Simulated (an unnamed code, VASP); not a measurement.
Two plane-wave programs on GdMn

POSCAR

```
GdMn
1.0
    3.6371248547      0.0000000000      0.0000000000
    0.0000000000      3.6371248547      0.0000000000
    0.0000000000      0.0000000000      3.6371248547
Gd Mn
1 1
Direct
    0.0000000000      0.0000000000      0.0000000000
    0.5000000000      0.5000000000      0.5000000000
```

INCAR.step1

```
PREC     = Accurate       # precision mode
ENCUT    = 520            # plane-wave cutoff, eV
ISMEAR   = 0              # smearing method
SIGMA    = 0.05           # smearing width, eV
LREAL    = F              # projectors in reciprocal space
LASPH    = T              # aspherical terms in the spheres
NELM     = 150            # most SCF steps
ISPIN    = 2              # spin polarisation
MAGMOM   = 7 -3.5         # initial moments
LMAXMIX  = 6              # l up to which the mixer works
NBANDS   = 26             # bands
GGA      = PE             # functional
ALGO     = Normal         # electronic algorithm
EDIFF    = 1E-4           # SCF threshold, eV
LWAVE    = T              # write WAVECAR
LCHARG   = F              # write CHGCAR
```

INCAR.step2

```
PREC     = Accurate       # precision mode
ENCUT    = 520            # plane-wave cutoff, eV
EDIFF    = 1E-7           # SCF threshold, eV
ISMEAR   = 0              # smearing method
SIGMA    = 0.05           # smearing width, eV
LREAL    = F              # projectors in reciprocal space
LASPH    = T              # aspherical terms in the spheres
NELM     = 150            # most SCF steps
ALGO     = Normal         # electronic algorithm
ISIF     = 2              # what is computed and relaxed
LWAVE    = F              # write WAVECAR
LCHARG   = F              # write CHGCAR
ISPIN    = 2              # spin polarisation
MAGMOM   = 7 -3.5         # initial moments
LORBIT   = 11             # projections on sites
LMAXMIX  = 6              # l up to which the mixer works
METAGGA  = R2SCAN         # meta-GGA
LMIXTAU  = T            
NBANDS   = 26             # bands
ISTART   = 1
```

File KPOINTS:

```
Automatic mesh
0
Gamma
  10 10 10
```

Input for the unnamed code:

```yaml
crystal:
  lattice:
    - [3.6371248547, 0.0, 0.0]
    - [0.0, 3.6371248547, 0.0]
    - [0.0, 0.0, 3.6371248547]
  atoms:
    - { symbol: Gd, position: [0.0, 0.0, 0.0], spin: 7.0 }
    - { symbol: Mn, position: [0.5, 0.5, 0.5], spin: -3.5 }
basis:
  ecutwfc: 500
  ecutrho_ratio: 4
kpoints:
  mp_grid: { grid: [10, 10, 10] }
hamiltonian:
  xc: r2scan
scf:
  occupations: { method: gaussian, width: 0.05 }
output:
  forces: true
  stress: true
magnetization:
  spin_polarized: true
accuracy: medium
```

Alike in both runs: task single point; functional r2SCAN; k mesh 10 × 10 × 10; occupations gaussian, width 0.05 eV; collinear spin.

|  | VASP | unnamed code |
| --- | --- | --- |
| version | VASP 6.6.1 | unnamed code |
| potentials or method | VASP PAW PBE potentials, release 64 (Gd, Mn_pv) | scalar-relativistic, plane waves, PAW |
| plane-wave cutoff (eV) | 520 | 500 |
| valence electrons in the cell | 31 | 33 |

The unnamed code gave:

| Property | Result |
| --- | --- |
| pressure (GPa) | 0.0 |
| net moment per atom (μB) | 1.83 |
| size of the moment on the site where the two differ most (μB) | 7.39 |

**Question.** Estimate VASP's values.

**Answer.** Pressure (GPa): 0.0; net moment per atom (μB): 1.83; size of the moment on the site where the two differ most (μB): 7.07.

VASP's potentials were made for PBE, not for r2SCAN. Site moments also hang on the region over which each program counts them. VASP's potentials hold 31 valence electrons a cell and the unnamed code's 33, so a difference there can come from the potentials and not from the codes. The unnamed code's warnings: stability check not made.

Spin-orbit coupling is off throughout.

Time and hardware:

- unnamed code: 8.4 s of wall time on 2 threads of an Intel Xeon 6975P-C (Granite Rapids), started by `dft run input.yaml --threads 2 --pin off --max-ram 2662MiB --backend cpu --events-out ev --progress --plain --runs-dir out`.

Each run was timed once on a host shared with other jobs, which can slow it. A run may also have computed things that aren't shown. The unnamed code was a development build. These times show the scale of the cost.
